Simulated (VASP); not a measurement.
# Ga2Te2O (P1) in VASP: single point with PBE

Aim: the single point of Ga2Te2O with PBE.

All numbers are computed with VASP 6.6.1; they aren't measurements. Logs are shortened: lines on timing, memory, paths and dates and some standing lists are left out, and cuts for length are marked.

### 1 The cell of the first run

The typed cell holds 10 atoms: a = 4.190 Å, b = 7.178 Å, c = 10.062 Å, α = 89.35°, β = 89.38°, γ = 89.85°.

### 2 Single point, PBE

INCAR reads:

```
ALGO = Normal
EDIFF = 1E-7
ENCUT = 520
GGA = PE
ISIF = 2
ISMEAR = 0
LASPH = T
LCHARG = F
LREAL = F
LWAVE = F
NBANDS = 55
NELM = 100
PREC = Accurate
SIGMA = 0.1
```

KPOINTS reads:

```
k-points
0
Gamma
  4 2 2
```

POSCAR reads:

```
Ga2Te2O
1.0
    4.1900292056      0.0056899720      0.0221826859
    0.0093380904      7.1783728462      0.0409451928
    0.0555304288      0.0571224330     10.0619851842
Ga Te O
4 4 2
Direct
    0.5110914697      0.4900486644      0.1732897402
    0.0111613465      0.9910621896      0.1731141310
    0.0119443385     -0.0095988055      0.8268064797
    0.5116940671      0.4894836727      0.8269847173
    0.5129637990      0.1600257115      0.7059689333
    0.0124100120      0.6600701586      0.7070174733
    1.0057200845      0.3237524431      0.2941904309
    0.5062435732      0.8238423608      0.2929554627
    0.9617224688      0.0375536378     -0.0003274443
    0.4550488407      0.5337599670      0.0000000760
```

Potentials or basis: VASP PAW PBE potentials, release 64 (Ga_d, Te, O).

Run with:

```console
$ cat potpaw_PBE.64/Ga_d/POTCAR potpaw_PBE.64/Te/POTCAR potpaw_PBE.64/O/POTCAR > POTCAR
$ mpirun -np 1 vasp_std > vasp.out
```

OUTCAR:

```text
EDIFF = 1E-7
   ENCUT = 520
   GGA = PE
   ISIF = 2
   ISMEAR = 0
   LASPH = T
   LREAL = F
   NELM = 100
   PREC = Accurate

 ion  position               nearest neighbor table
   1  0.511  0.490  0.173-  10 1.79   7 2.68   8 2.69   7 2.70
   2  0.011  0.991  0.173-   9 1.79   8 2.68   7 2.69   8 2.70
   3  0.012  0.990  0.827-   9 1.79   6 2.67   5 2.70   5 2.71
   4  0.512  0.489  0.827-  10 1.79   5 2.67   6 2.70   6 2.71
   5  0.513  0.160  0.706-   4 2.67   3 2.70   3 2.71
   6  0.012  0.660  0.707-   3 2.67   4 2.70   4 2.71
   7  0.006  0.324  0.294-   1 2.68   2 2.69   1 2.70
   8  0.506  0.824  0.293-   2 2.68   1 2.69   2 2.70
   9  0.962  0.038  1.000-   3 1.79   2 1.79
  10  0.455  0.534  0.000-   1 1.79   4 1.79

  LATTYP: Found a triclinic cell.
 ALAT       =     4.1900917879
 B/A-ratio  =     2.6299528864
 C/A-ratio  =     2.4014511051
 COS(alpha) =     0.0008102831
 COS(beta)  =     0.0108202031
 COS(gamma) =     0.7587182542

  Lattice vectors:

 A1 = (  -4.1900292056,  -0.0056899720,  -0.0221826859)
 A2 = (  -8.3707203208,   7.1669929022,  -0.0034201790)
 A3 = (  -0.0555304288,  -0.0571224330, -10.0619851842)

Analysis of symmetry for initial positions (statically):
=====================================================================
 Subroutine PRICEL returns:
 Original cell was already a primitive cell.

 Routine SETGRP: Setting up the symmetry group for a
 triclinic supercell.

 Subroutine GETGRP returns: Found  1 space group operations
 (whereof  1 operations were pure point group operations)
 out of a pool of  2 trial point group operations.

The static configuration has the point symmetry C_1 .

Analysis of symmetry for dynamics (positions and initial velocities):
=====================================================================
 Subroutine PRICEL returns:
 Original cell was already a primitive cell.

 Routine SETGRP: Setting up the symmetry group for a
 triclinic supercell.

 Subroutine GETGRP returns: Found  1 space group operations
 (whereof  1 operations were pure point group operations)
 out of a pool of  2 trial point group operations.

The dynamic configuration has the point symmetry C_1 .

 Subroutine INISYM returns: Found  1 space group operations
 (whereof  1 operations are pure point group operations),
 and found     1 'primitive' translations

----------------------------------------------------------------------------------------

                                     Primitive cell

  volume of cell :     302.6211

  direct lattice vectors                    reciprocal lattice vectors
     4.190029206  0.005689972  0.022182686     0.238669197 -0.000302973 -0.001315456
     0.009338090  7.178372846  0.040945193    -0.000185001  0.139312082 -0.000789861
     0.055530429  0.057122433 10.061985184    -0.000525418 -0.000566234  0.099390081

  length of vectors
     4.190091788  7.178495694 10.062300554     0.238673014  0.139314444  0.099393083

  position of ions in fractional coordinates (direct lattice)
     0.511091470  0.490048664  0.173289740
     0.011161347  0.991062190  0.173114131
     0.011944339  0.990401195  0.826806480
     0.511694067  0.489483673  0.826984717
     0.512963799  0.160025711  0.705968933
     0.012410012  0.660070159  0.707017473
     0.005720084  0.323752443  0.294190431
     0.506243573  0.823842361  0.292955463
     0.961722469  0.037553638  0.999672556
     0.455048841  0.533759967  0.000000076

  ion indices of the primitive-cell ions
   primitive index   ion index
                 1           1
                 2           2
                 3           3
                 4           4
                 5           5
                 6           6
                 7           7
                 8           8
                 9           9
                10          10

----------------------------------------------------------------------------------------

 KPOINTS: k-points

Automatic generation of k-mesh.
 Grid dimensions read from file:
 generate k-points for:    4    2    2

 Generating k-lattice:

  Cartesian coordinates                     Fractional coordinates (reciprocal lattice)
     0.059667299 -0.000075743 -0.000328864     0.250000000 -0.000000000  0.000000000
    -0.000092501  0.069656041 -0.000394931    -0.000000000  0.500000000  0.000000000
    -0.000262709 -0.000283117  0.049695040     0.000000000  0.000000000  0.500000000

  Length of vectors
     0.059668254  0.069657222  0.049696541

  Shift w.r.t. Gamma in fractional coordinates (k-lattice)
     0.000000000  0.000000000  0.000000000

 Subroutine IBZKPT returns following result:
 ===========================================

 Found     12 irreducible k-points:

 Following reciprocal coordinates:
            Coordinates               Weight
  0.000000  0.000000  0.000000      1.000000
  0.250000  0.000000 -0.000000      2.000000
  0.500000  0.000000 -0.000000      1.000000
  0.000000  0.500000  0.000000      1.000000
  0.250000  0.500000  0.000000      2.000000
  0.500000  0.500000  0.000000      1.000000
  0.000000  0.000000  0.500000      1.000000
  0.250000  0.000000  0.500000      2.000000
  0.500000  0.000000  0.500000      1.000000
  0.000000  0.500000  0.500000      1.000000
  0.250000  0.500000  0.500000      2.000000
  0.500000  0.500000  0.500000      1.000000
   k-points           NKPTS =     12   k-points in BZ     NKDIM =     12   number of bands    NBANDS=     55
   number of dos      NEDOS =    301   number of ions     NIONS =     10
   total plane-waves  NPLWV = 138240
   dimension x,y,z NGX =    32 NGY =   54 NGZ =   80
   dimension x,y,z NGXF=    64 NGYF=  108 NGZF=  160
   ions per type =               4   4   2
   NGX,Y,Z   is equivalent  to a cutoff of  12.70, 12.51, 13.22 a.u.
   NGXF,Y,Z  is equivalent  to a cutoff of  25.39, 25.01, 26.43 a.u.
 SYSTEM =  unknown system
   PREC   = accura    normal or accurate (medium, high low for compatibility)
   ISTART =      0    job   : 0-new  1-cont  2-samecut
   ICHARG =      2    charge: 1-file 2-atom 10-const
   ISPIN  =      1    spin polarized calculation?
   LNONCOLLINEAR =      F non collinear calculations
   LSORBIT =      F    spin-orbit coupling
   LASPH  =      T    aspherical Exc in radial PAW
   ENCUT  =  520.0 eV  38.22 Ry    6.18 a.u.   7.79 13.35 18.71*2*pi/ulx,y,z
   NELM   =    100;   NELMIN=  2; NELMDL= -5     # of ELM steps
   EDIFF  = 0.1E-06   stopping-criterion for ELM
   LREAL  =      F    real-space projection
   EDIFFG = 0.1E-05   stopping-criterion for IOM
   NSW    =      0    number of steps for IOM
   IBRION =     -1    ionic relax: 0-MD 1-quasi-New 2-CG
   NFREE  =      0    steps in history (QN), initial steepest desc. (CG)
   ISIF   =      2    stress and relaxation
   ISYM   =      2    0-nonsym 1-usesym 2-fastsym
   POTIM  = 0.5000    time-step for ionic-motion
   TEBEG  =    0.0;   TEEND  =   0.0 temperature during run
   PSTRESS=    0.0 pullay stress
   NELECT =      88.0000    total number of electrons
   NUPDOWN=      -1.0000    fix difference up-down
   EMIN   =  10.00;   EMAX   =-10.00  energy-range for DOS
   EFERMI =   0.00;   METHOD = LEGACY
   ISMEAR =     0;   SIGMA  =   0.10  broadening in eV -4-tet -1-fermi 0-gaus
   EFERMI_NEDOS =   21; number of points for ismear=-14 and -15
   IALGO  =     38    algorithm
   IMIX   =      4    mixing-type and parameters
     AMIX     =   0.40;   BMIX     =  1.00
     AMIX_MAG =   1.60;   BMIX_MAG =  1.00
  volume/ion in A,a.u.               =      30.26       204.22
  Fermi-wavevector in a.u.,A,eV,Ry     =   1.084599  2.049595 16.005289  1.176356
  Thomas-Fermi vector in A             =   2.220693
   LORBIT       =      0    0 simple, 1 ext, 2 COOP (PROOUT), +10 PAW based schemes
   GGA     = PE    functional components
   LHFCALC =     F    Hartree Fock is set to
   AEXX    =    0.0000 exact exchange contribution
   IVDW    =     0    specifies the selected vdW correction
   LEPSILON=     F    determine dielectric tensor
   LRPA    =     F    only Hartree local field effects (RPA)
 non-spin polarized calculation
 Gauss-broadening in eV      SIGMA  =   0.10
  energy-cutoff  :      520.00
  volume of cell :      302.62
 maximum number of plane-waves:      8160
 NGX is ok and might be reduce to    32
   NGX = 15   NGY = 27   NGZ = 37

 number of electron      87.9999999 magnetization

 Free energy of the ion-electron system (eV)
  ---------------------------------------------------
  ext. energy  EPLUGINS =         0.00000000
  ---------------------------------------------------
  free energy    TOTEN  =       -41.28606080 eV

  energy without entropy =      -41.28606080  energy(sigma->0) =      -41.28606080

 E-fermi :   2.5601     XC(G=0):  -8.1155

 val. band max:        2.0572974689   @ k =   0.0000   0.0000   0.0000
 cond. band min:       3.4322303541   @ k =   0.0000   0.0000   0.0000
 fundamental gap:      1.3749328853
 Fermi energy:         2.5600759774

 k-point     1 :       0.0000    0.0000    0.0000
  band No.  band energies     occupation
      1     -15.8684      2.00000
      2     -15.8387      2.00000
      3     -12.3065      2.00000
      4     -12.3053      2.00000
      5     -12.2134      2.00000
      6     -12.1841      2.00000
[... 47 lines left out ...]
     54       7.0284      0.00000
     55       7.1656      0.00000

 k-point     2 :       0.2500    0.0000   -0.0000
  band No.  band energies     occupation
      1     -15.8573      2.00000
      2     -15.8363      2.00000
      3     -12.3050      2.00000
      4     -12.3041      2.00000
      5     -12.2069      2.00000
      6     -12.1942      2.00000
[... 47 lines left out ...]
     54       7.8114      0.00000
     55       7.8856      0.00000

 k-point     3 :       0.5000    0.0000   -0.0000
  band No.  band energies     occupation
      1     -15.8411      2.00000
      2     -15.8391      2.00000
      3     -12.3035      2.00000
      4     -12.3031      2.00000
      5     -12.2039      2.00000
      6     -12.2033      2.00000
[... 456 lines left out ...]
 k-point    11 :       0.2500    0.5000    0.5000
  band No.  band energies     occupation
      1     -15.8479      2.00000
      2     -15.8456      2.00000
      3     -12.3077      2.00000
      4     -12.3011      2.00000
      5     -12.1988      2.00000
      6     -12.1956      2.00000
[... 47 lines left out ...]
     54       7.4354      0.00000
     55       7.7941      0.00000

 k-point    12 :       0.5000    0.5000    0.5000
  band No.  band energies     occupation
      1     -15.8411      2.00000
      2     -15.8390      2.00000
      3     -12.3083      2.00000
      4     -12.2983      2.00000
      5     -12.2118      2.00000
      6     -12.2072      2.00000
[... 47 lines left out ...]
     54       8.0825      0.00000
     55       8.7229      0.00000

------------------------ aborting loop because EDIFF is reached ----------------------------------------

  FORCE on cell =-STRESS in cart. coord.  units (eV):
  Direction    XX          YY          ZZ          XY          YZ          ZX
  --------------------------------------------------------------------------------------
  -------------------------------------------------------------------------------------
  Total        0.0786726      0.0529133      0.1559859     -0.0039940      0.0029536     -0.0141214
  in kB        0.4165189      0.2801408      0.8258412     -0.0211453      0.0156372     -0.0747634
  external PRESSURE =       0.5075003 kB  Pullay stress =       0.0000000 kB

 VOLUME and BASIS-vectors are now :
 -----------------------------------------------------------------------------
  energy-cutoff  :      520.00
  volume of cell :      302.62
      direct lattice vectors                 reciprocal lattice vectors
     4.190029206  0.005689972  0.022182686     0.238669197 -0.000302973 -0.001315456
     0.009338090  7.178372846  0.040945193    -0.000185001  0.139312082 -0.000789861
     0.055530429  0.057122433 10.061985184    -0.000525418 -0.000566234  0.099390081

 POSITION                                       TOTAL-FORCE (eV/Angst)
 -----------------------------------------------------------------------------------
      2.15569      3.53056      1.77504        -0.007346     -0.001549      0.005295
      0.06563      7.12417      1.78270        -0.005934      0.002683     -0.018770
      0.10521      7.15677      8.36013         0.001585      0.001034     -0.005402
      2.19451      3.56385      8.35250        -0.001315      0.004281      0.006482
      2.19003      1.19197      7.12138        -0.001416     -0.004550     -0.014183
      0.09742      4.77869      7.14130        -0.001781     -0.003394     -0.020984
      0.04333      2.34085      2.97352         0.006447      0.004851      0.015290
      2.14514      5.93346      2.99268         0.005326     -0.000964      0.026604
      4.08551      0.33215     10.08156         0.000668     -0.002542      0.015067
      1.91165      3.83412      0.03195         0.003767      0.000151     -0.009398
 -----------------------------------------------------------------------------------
    total drift:                               -0.001889      0.000069     -0.000166

  FREE ENERGIE OF THE ION-ELECTRON SYSTEM (eV)
  ---------------------------------------------------
  free  energy   TOTEN  =       -41.2860607991 eV

  energy  without entropy=      -41.2860607991  energy(sigma->0) =      -41.28606080
```

It took 2.5 min on 1 thread of Intel Xeon 6975P-C (Granite Rapids), shared host; peak memory 0.46 GiB.

Results:

```
Free energy            : -41.2861 eV
Pressure               : 0.1 GPa
Largest force          : 0.027 eV/Å
Band gap on the k mesh : 1.37 eV
```

Forces in eV/Å, atoms in the order of the input:
```
Ga  -0.007 -0.002  0.005
Ga  -0.006  0.003 -0.019
Ga   0.002  0.001 -0.005
Ga  -0.001  0.004  0.006
Te  -0.001 -0.005 -0.014
Te  -0.002 -0.003 -0.021
Te   0.006  0.005  0.015
Te   0.005 -0.001  0.027
O    0.001 -0.003  0.015
O    0.004  0.000 -0.009
```

Levels at points of the mesh, in eV from the valence-band top:
| k point | band 42 | band 43 | band 44 | band 45 | band 46 | band 47 |
| --- | --- | --- | --- | --- | --- | --- |
| (0.00, 0.00, 0.00) | -0.21 | -0.05 | 0.00 | 1.37 | 1.74 | 2.03 |
| (0.50, 0.00, 0.00) | -0.82 | -0.67 | -0.66 | 2.64 | 2.64 | 3.71 |
| (0.00, 0.50, 0.00) | -0.81 | -0.55 | -0.54 | 2.32 | 2.32 | 2.73 |
| (0.50, 0.50, 0.00) | -0.79 | -0.70 | -0.60 | 1.80 | 1.87 | 2.17 |
| (0.00, 0.00, 0.50) | -0.23 | -0.07 | -0.03 | 1.50 | 1.74 | 1.87 |
| (0.50, 0.00, 0.50) | -1.09 | -0.60 | -0.59 | 2.79 | 2.79 | 3.53 |
| (0.00, 0.50, 0.50) | -0.88 | -0.50 | -0.49 | 2.28 | 2.30 | 2.75 |
| (0.50, 0.50, 0.50) | -0.73 | -0.55 | -0.49 | 1.56 | 1.58 | 2.36 |

Caveat: the k points lie up to 0.44 Å⁻¹ apart; spin-orbit coupling is left out, which moves the levels of the heavy elements. A k mesh can miss the band edges.
